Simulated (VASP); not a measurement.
Wanted: the native input for a VASP 6.6.1 run.

- Task: single point
- Functional: r2SCAN
- Potentials or basis: VASP PAW PBE potentials, release 64 (Co)
- Cutoff: 520 eV
- k mesh: 9 × 9 × 13
- Occupations: fermi-dirac, width 0.1 eV
- Spin: no spin polarisation
- Dipole correction: no
- Further INCAR settings: ALGO = Normal; EDIFF = 1e-06; NBANDS = 20

The system is Co.

```
CELL_PARAMETERS angstrom
3.85899 0.00000 0.00000
-1.92949 3.34198 0.00000
0.00000 0.00000 2.36612
ATOMIC_POSITIONS crystal
Co 0.00000 0.00000 0.00000
Co 0.33333 0.66667 0.50000
Co 0.66667 0.33333 0.50000
```

The input as run:

POSCAR

```
Co
1.0
    3.8589857588      0.0000000000      0.0000000000
   -1.9294928794      3.3419796999      0.0000000000
    0.0000000000      0.0000000000      2.3661206660
Co
3
Direct
    0.0000000000      0.0000000000      0.0000000000
    0.3333333333      0.6666666667      0.5000000000
    0.6666666667      0.3333333333      0.5000000000
```

INCAR.step1

```
SYSTEM = Co
PREC = Accurate
ENCUT = 520
ISMEAR = -1
SIGMA = 0.1
LREAL = .FALSE.
LASPH = .TRUE.
NELM = 60
NBANDS = 20
GGA = PE
ALGO = Normal
EDIFF = 1E-4
LWAVE = .TRUE.
LCHARG = .FALSE.
```

INCAR.step2

```
SYSTEM = Co
PREC = Accurate
ENCUT = 520
EDIFF = 1E-6
ISMEAR = -1
SIGMA = 0.1
LREAL = .FALSE.
LASPH = .TRUE.
NELM = 60
ALGO = Normal
ISIF = 2
LWAVE = .FALSE.
LCHARG = .TRUE.
METAGGA = R2SCAN
LMIXTAU = .TRUE.
LELF = .TRUE.
LVHAR = .TRUE.
NBANDS = 20
ISTART = 1
```

KPOINTS

```
Automatic mesh
0
G
  9 9 13
  0 0 0
```

Potentials or basis: VASP PAW PBE potentials, release 64 (Co).

Command:

```console
$ cat potpaw_PBE.64/Co/POTCAR > POTCAR
$ cp INCAR.step1 INCAR
$ mpirun -np 1 vasp_std > vasp.out
$ cp INCAR.step2 INCAR
$ mpirun -np 1 vasp_std > vasp.out
```

It gave:

```json
{
  "Pressure": "0.4 GPa"
}
```

Caveat: the PAW data sets were made with another functional, which shifts forces and pressure a little; the run has no spin polarisation.

Run time: 2.4 min on 1 thread of Intel(R) Xeon(R) Platinum 8488C (Sapphire Rapids), with other jobs on the host, peak memory 0.17 GiB.
